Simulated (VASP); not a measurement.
A run of VASP 6.6.1 is set up as follows.

Contents of INCAR:

```
SYSTEM = RuBrF
PREC = Accurate
ENCUT = 520
EDIFF = 1E-6
ISMEAR = -1
SIGMA = 0.02
LREAL = .False.
LASPH = .True.
NELM = 60
ALGO = Normal
ISIF = 2
LWAVE = .False.
LCHARG = .True.
LDIPOL = .True.
IDIPOL = 3
DIPOL = 0.5 0.5 0.307
GGA = PE
LELF = .True.
LVHAR = .True.
LVACPOTAV = .True.
NBANDS = 21
```

The input KPOINTS:

```
regular mesh
0
Gamma
  12 12 1
  0 0 0
```

POSCAR

```
RuBrF
1.0
    3.5455365902      0.0000000000      0.0000000000
   -1.7727682951      3.0705247572      0.0000000000
    0.0000000000      0.0000000000     29.3088474904
Ru F Br
1 1 1
Direct
    0.0000000000      0.0000000000      0.3100824684
    0.3333333333      0.6666666667      0.3436555290
    0.6666666667      0.3333333333      0.2674855345
```

Potentials or basis: VASP PAW PBE potentials, release 64 (Ru_pv, F, Br).

Launch:

```console
$ cat potpaw_PBE.64/Ru_pv/POTCAR potpaw_PBE.64/F/POTCAR potpaw_PBE.64/Br/POTCAR > POTCAR
$ mpirun -np 1 vasp_std > vasp.out
```

**Question.** What does it give for the band gap on the k mesh?

**Answer.** 1.13 eV (least direct gap 1.35 eV).

**Question.** Estimate the largest force.

**Answer.** 0.468 eV/Å.

Forces in eV/Å, atoms in the order of the input:
```
Ru   0.000  0.000 -0.468
F    0.000  0.000  0.284
Br   0.000  0.000  0.184
```

Run time: the PBE single point behind this (3 atoms in its input) took 4 min on one MPI rank of Intel Xeon 8259CL. The host was shared with other jobs.
